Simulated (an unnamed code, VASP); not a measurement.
# One calculation of Fe3W, two programs

The input INCAR:

```
SYSTEM = Fe3W
PREC = Accurate ; ENCUT = 520
EDIFF = 1E-6 ; ISMEAR = -1
SIGMA = 0.05 ; LREAL = .FALSE.
LASPH = .TRUE. ; NELM = 150
ALGO = Normal ; ISIF = 2
LWAVE = .FALSE. ; LCHARG = .TRUE.
ISPIN = 2 ; MAGMOM = 3.5 3.5 3.5 0
LORBIT = 11 ; LMAXMIX = 4
GGA = CA ; LELF = .TRUE.
LVHAR = .TRUE. ; NBANDS = 31
```

KPOINTS

```
Automatic mesh
0
G
  6 6 6
  0 0 0
```

File POSCAR:

```
Fe3W
1.0
    3.6335800000      0.0000000000      0.0000000000
    0.0000000000      3.6335800000      0.0000000000
    0.0000000000      0.0000000000      3.6335800000
Fe W
3 1
Direct
    0.0000000000      0.5000000000      0.5000000000
    0.5000000000      0.0000000000      0.5550421348
    0.5000000000      0.5000000000      0.0000000000
    0.0000000000      0.0000000000      0.0000000000
```

Input for the unnamed code:

```yaml
crystal:
  lattice:
    - [3.63358, 0.0, 0.0]
    - [0.0, 3.63358, 0.0]
    - [0.0, 0.0, 3.63358]
  atoms:
    - { symbol: Fe, position: [0.0, 0.5, 0.5] }
    - { symbol: Fe, position: [0.5, 0.0, 0.5550421347541543] }
    - { symbol: Fe, position: [0.5, 0.5, 0.0] }
    - { symbol: W, position: [0.0, 0.0, 0.0] }
basis:
  ecutwfc: 550.0
kpoints:
  mp_grid:
    grid: [6, 6, 6]
hamiltonian:
  xc: lda
magnetization:
  spin_polarized: true
  per_species:
    Fe: 3.5
scf:
  occupations:
    method: fermi_dirac
    width: 0.05
output:
  forces: true
```

Alike in both runs: task single point; functional LDA; k mesh 6 × 6 × 6; occupations fermi-dirac, width 0.05 eV; collinear spin.

|  | VASP | unnamed code |
| --- | --- | --- |
| version | VASP 6.6.1 | unnamed code |
| potentials or method | VASP PAW LDA potentials, release 64 (Fe, W_sv), cutoff 520 eV | plane waves, PAW |
| valence electrons in the cell | 38 | 62 |

|  | VASP | unnamed code | unnamed code less VASP |
| --- | --- | --- | --- |
| rms of the force components (eV/Å) | 0.468 | 0.460 | -0.0077 |
| net moment per atom (μB) | 0.29 | 0.33 | +0.040 |
| size of the moment on the site where the two differ most (μB) | 0.63 | 0.77 | +0.139 |

LDA's correlation is that of Perdew and Zunger in VASP and of Perdew and Wang (1992) in the unnamed code. Site moments also hang on the region over which each program counts them. Atom by atom the forces differ by 0.011 eV/Å (rms over components). VASP's potentials hold 38 valence electrons a cell and the unnamed code's 62, so a difference there can come from the potentials and not from the codes.

Neither program's run includes spin-orbit coupling.
